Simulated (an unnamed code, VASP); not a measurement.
## One calculation of TaAlO3, two programs

```xyz
10
Lattice="0.0000 3.8519 3.8519 3.8519 0.0000 3.8519 3.8519 3.8519 0.0000" Properties=species:S:1:pos:R:3 pbc="T T T"
Ta    3.8519    3.8519    3.8519
Ta    1.9259    1.9259    1.9259
Al    5.7778    5.7778    5.7778
Al    0.0000    0.0000    0.0000
O     3.9004    1.9259    1.9259
O    -0.0485    1.9259    1.9259
O     1.9259    3.9004    1.9259
O     1.9259   -0.0485    1.9259
O     1.9259    1.9259    3.9004
O     1.9259    1.9259   -0.0485
```

Alike in both runs: functional PBE; k mesh 4 × 4 × 4; occupations gaussian, width 0.1 eV; collinear spin.

The unnamed code relaxed the structure, and its values are those at the end. VASP's run is a single point on that final structure, the one shown.

|  | VASP | unnamed code |
| --- | --- | --- |
| version | VASP 6.6.1 | unnamed code |
| potentials or method | VASP PAW PBE potentials, release 64 (Ta_pv, Al, O) | scalar-relativistic, plane waves, PAW |
| plane-wave cutoff (eV) | 600 | 420 |
| valence electrons in the cell | 64 | 68 |

VASP gave:

* gap on the k mesh at the Fermi level (eV): none
* pressure (GPa): 0.0
* rms of the force components (eV/Å): 0.034
* net moment per atom (μB): 0.23
* size of the moment on the site where the two differ most (μB): 1.75

Task: What did the unnamed code give for the same quantities?

Result: gap on the k mesh at the Fermi level (eV): none; pressure (GPa): 0.0; rms of the force components (eV/Å): 0.001; net moment per atom (μB): 0.23; size of the moment on the site where the two differ most (μB): 1.59.

Site moments also hang on the region over which each program counts them. A gap of «none» marks a metal or a gap that the smearing closes. VASP's potentials hold 64 valence electrons a cell and the unnamed code's 68, so a difference there can come from the potentials and not from the codes.

Spin-orbit coupling is off throughout.

Time and hardware:

|  | unnamed code | VASP |
| --- | --- | --- |
| wall time | 66 s | not given |
| run on | 1 thread | 1 core |
| processor | Arm Neoverse V2 | virtual AMD Turin |
| launch command | `dft run input.yaml --threads 1 --pin off --max-ram 2560MiB --backend cpu --events-out ev --progress --plain --runs-dir out` | `mpirun -np 1 vasp_std > vasp.out` |

Each time is that of a single run on a shared host, so it is rough. The unnamed code's time covers its whole relaxation, of 7 steps. The unnamed code was a development build. These times show the scale of the cost.
